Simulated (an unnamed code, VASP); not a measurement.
Y: VASP beside the unnamed code

The input INCAR:

```
ALGO     = Normal         # electronic algorithm
EDIFF    = 1E-7           # SCF threshold, eV
ENCUT    = 520            # plane-wave cutoff, eV
GGA      = CA             # functional
ISIF     = 2              # what is computed and relaxed
ISMEAR   = 0              # smearing method
LASPH    = True           # aspherical terms in the spheres
LCHARG   = False          # write CHGCAR
LREAL    = False          # projectors in reciprocal space
LWAVE    = False          # write WAVECAR
NBANDS   = 12             # bands
NELM     = 100            # most SCF steps
PREC     = Accurate       # precision mode
SIGMA    = 0.15           # smearing width, eV
```

KPOINTS

```
k-points
0
Gamma
  18 18 18
```

POSCAR

```
Y
1.0
    1.3148972047      3.2872430118      3.2872430118
    3.2872430118      1.3148972047      3.2872430118
    3.2872430118      3.2872430118      1.3148972047
Y
1
Direct
    0.0000000000      0.0000000000      0.0000000000
```

Input for the unnamed code:

```yaml
crystal:
  lattice:
    - [1.3148972047, 3.2872430118, 3.2872430118]
    - [3.2872430118, 1.3148972047, 3.2872430118]
    - [3.2872430118, 3.2872430118, 1.3148972047]
  atoms:
    - { symbol: "Y", position: [0.0, 0.0, 0.0] }
basis:
  ecutwfc: 420
kpoints:
  mp_grid: { grid: [18, 18, 18] }
hamiltonian:
  xc: lda
scf:
  occupations: { method: gaussian, width: 0.15 }
output:
  forces: true
  stress: true
  eigenvalues: true
```

Alike in both runs: task single point; functional LDA; k mesh 18 × 18 × 18; occupations gaussian, width 0.15 eV; no spin polarisation.

|  | VASP | unnamed code |
| --- | --- | --- |
| version | VASP 6.6.1 | unnamed code |
| potentials or method | VASP PAW LDA potentials, release 64 (Y_sv) | scalar-relativistic, plane waves, PAW |
| plane-wave cutoff (eV) | 520 | 420 |
| valence electrons in the cell | 11 | 11 |

The unnamed code gave:

```
gap on the k mesh at the Fermi level (eV)                     : none
pressure (GPa)                                                : 12.4
traceless stress, the component that is largest in VASP (GPa) : -12.46
```

Task: Which values does VASP return?

Result: gap on the k mesh at the Fermi level (eV): none; pressure (GPa): 12.5; traceless stress, the component that is largest in VASP (GPa): -12.47.

LDA's correlation is that of Perdew and Zunger in VASP and of Perdew and Wang (1992) in the unnamed code. A gap of «none» marks a metal or a gap that the smearing closes.
